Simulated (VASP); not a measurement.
**GaSe2: single point with PBE**

Crystal: GaSe2.

```
Ga Se
1.0
     0.00000    3.25276    3.25276
     3.25276    0.00000    3.25276
     3.25276    3.25276    0.00000
Ga Se
1 2
Direct
  0.00000 0.00000 0.00000
  0.75000 0.75000 0.75000
  0.25000 0.25000 0.25000
```

The cell was generated, and may not be a known phase.

| Quantity | Value |
| --- | --- |
| Program | VASP 6.6.1 |
| Task | single point |
| Functional | PBE |
| Potentials or basis | VASP PAW PBE potentials, release 64 (Ga_d, Se) |
| Cutoff | 500 eV |
| k mesh | 4 × 4 × 4 |
| Occupations | gaussian, width 0.1 eV |
| Spin | no spin polarisation |
| Dipole correction | no |
| Further INCAR settings | ALGO = Normal; EDIFF = 1e-06; NBANDS = 20 |

| Item | Value |
| --- | --- |
| Pressure | 0.1 GPa |
| Band gap on the k mesh | zero (an odd number of electrons rules out a gap without spin polarisation) |

Levels at points of the mesh, in eV from the Fermi level:
| k point | band 10 | band 11 | band 12 | band 13 | band 14 | band 15 | band 16 | band 17 |
| --- | --- | --- | --- | --- | --- | --- | --- | --- |
| (0.00, 0.00, 0.00) | -3.10 | -2.38 | -1.08 | -1.08 | -1.08 | 2.49 | 2.49 | 2.49 |
| (0.50, 0.00, 0.00) | -3.15 | -2.87 | -2.22 | -2.22 | 1.85 | 5.01 | 5.01 | 7.04 |
| (0.50, 0.50, 0.00) | -4.87 | -0.90 | 0.51 | 0.51 | 1.19 | 3.93 | 6.49 | 6.49 |

It took 15 s on 1 thread of Intel(R) Xeon(R) Processor (Emerald Rapids) (shared host), peak memory 0.2 GiB.

Caveat: the k points lie up to 0.42 Å⁻¹ apart, too coarse for converged energies and pressures of a metal; an odd number of electrons without spin polarisation forces a metal; a magnetic or distorted state may lie lower.
